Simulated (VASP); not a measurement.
Write the native input for VASP 6.6.1 that does the following.

* Task: single point
* Functional: PBE
* Potentials or basis: VASP PAW PBE potentials, release 64 (Mn_pv, F)
* Cutoff: 520 eV
* k mesh: 6 × 6 × 8
* Occupations: gaussian, width 0.02 eV
* Spin: collinear spin, ferromagnetic start
* Starting moments: [4.61, 4.61, 0.0, 0.0, 0.0, 0.0] μB
* Hubbard terms: Mn d U = 3.9 eV
* Dipole correction: no
* Further INCAR settings: ALGO = Normal; EDIFF = 1e-06; NBANDS = 40

The structure of MnF2 lies in POSCAR:

```
MnF2
1.0
    4.7824954712      0.0000000000      0.0000000000
    0.0000000000      4.7824954712      0.0000000000
    0.0000000000      0.0000000000      3.3100883995
Mn F
2 4
Direct
    0.5000000000      0.5000000000      0.5000000000
    0.0000000000      0.0000000000      0.0000000000
    0.6950735602      0.6950735602      0.0000000000
    0.8049264398      0.1950735602      0.5000000000
    0.3049264398      0.3049264398      0.0000000000
    0.1950735602      0.8049264398      0.5000000000
```

One way to write it, as run:

INCAR

```
SYSTEM = MnF2
PREC     = Accurate       ! precision mode
ENCUT    = 520            ! plane-wave cutoff, eV
EDIFF    = 1E-6           ! SCF threshold, eV
ISMEAR   = 0              ! smearing method
SIGMA    = 0.02           ! smearing width, eV
LREAL    = .FALSE.        ! projectors in reciprocal space
LASPH    = .TRUE.         ! aspherical terms in the spheres
NELM     = 150            ! most SCF steps
ALGO     = Normal         ! electronic algorithm
ISIF     = 2              ! what is computed and relaxed
LWAVE    = .FALSE.        ! write WAVECAR
LCHARG   = .FALSE.        ! write CHGCAR
ISPIN    = 2              ! spin polarisation
MAGMOM   = 4.61 4.61 0 0 0 0 ! initial moments
LORBIT   = 11             ! projections on sites
LMAXMIX  = 4              ! l up to which the mixer works
LDAU     = .TRUE.         ! DFT+U
LDAUTYPE = 2            
LDAUL    = 2 -1           ! shell
LDAUU    = 3.9 0          ! U, eV
LDAUJ    = 0 0          
LDAUPRINT= 1            
GGA      = PE             ! functional
NBANDS   = 40             ! bands
```

KPOINTS

```
Automatic mesh
0
G
  6 6 8
  0 0 0
```

Potentials or basis: VASP PAW PBE potentials, release 64 (Mn_pv, F).

Command:

```console
$ cat potpaw_PBE.64/Mn_pv/POTCAR potpaw_PBE.64/F/POTCAR > POTCAR
$ mpirun -np 1 vasp_std > vasp.out
```

Results of the run:

```
Pressure                                              : 9.0 GPa
Largest force                                         : 0.005 eV/Å
Band gap on the k mesh                                : 2.33 eV
Net moment                                            : 10.00 μB per cell
Site moments                                          : Mn +4.68; F +0.06 μB
Valence electrons inside the program's atomic spheres : Mn 11.30; F 6.12
```

Caveat: the cell stands under pressure; the run started ferromagnetic, and an antiferromagnetic order may lie lower in energy.

It took 5.5 min on 1 thread of Oxide Virtual Turin-like Processor (shared host), peak memory 0.31 GiB.
